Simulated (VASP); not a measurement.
Here is a VASP 6.6.1 calculation.

The input INCAR:

```
PREC = Accurate ; ENCUT = 500
EDIFF = 1E-6 ; ISMEAR = -1
SIGMA = 0.1 ; LREAL = F
LASPH = T ; NELM = 120
ALGO = Normal ; ISIF = 2
LWAVE = F ; LCHARG = F
GGA = PE ; NBANDS = 21
GGA_COMPAT = F
```

The input KPOINTS:

```
Automatic mesh
0
Gamma
  8 8 8
```

File POSCAR:

```
Sn
1.0
    0.0000000000      3.3285998787      3.3285998787
    3.3285998787      0.0000000000      3.3285998787
    3.3285998787      3.3285998787      0.0000000000
Sn
2
Direct
    0.0000000000      0.0000000000      0.0000000000
    0.2500000000      0.2500000000      0.2500000000
```

Potentials or basis: VASP PAW PBE potentials, release 64 (Sn_d).

Run with:

```console
$ cat potpaw_PBE.64/Sn_d/POTCAR > POTCAR
$ mpirun -np 1 vasp_std > vasp.out
```

Problem. Estimate the band gap on the k mesh.

Solution. Zero (bands 14 and 15 overlap by 0.23 eV).

Problem. Predict the pressure.

Solution. 0.0 GPa.

Caveat: spin-orbit coupling is left out, which moves the levels of the heavy elements.

Run time: the PBE single point behind this (2 atoms in its input) took 29 s of wall time on one MPI rank of Intel Xeon (Emerald Rapids). The host was shared with other jobs, which can slow a run.
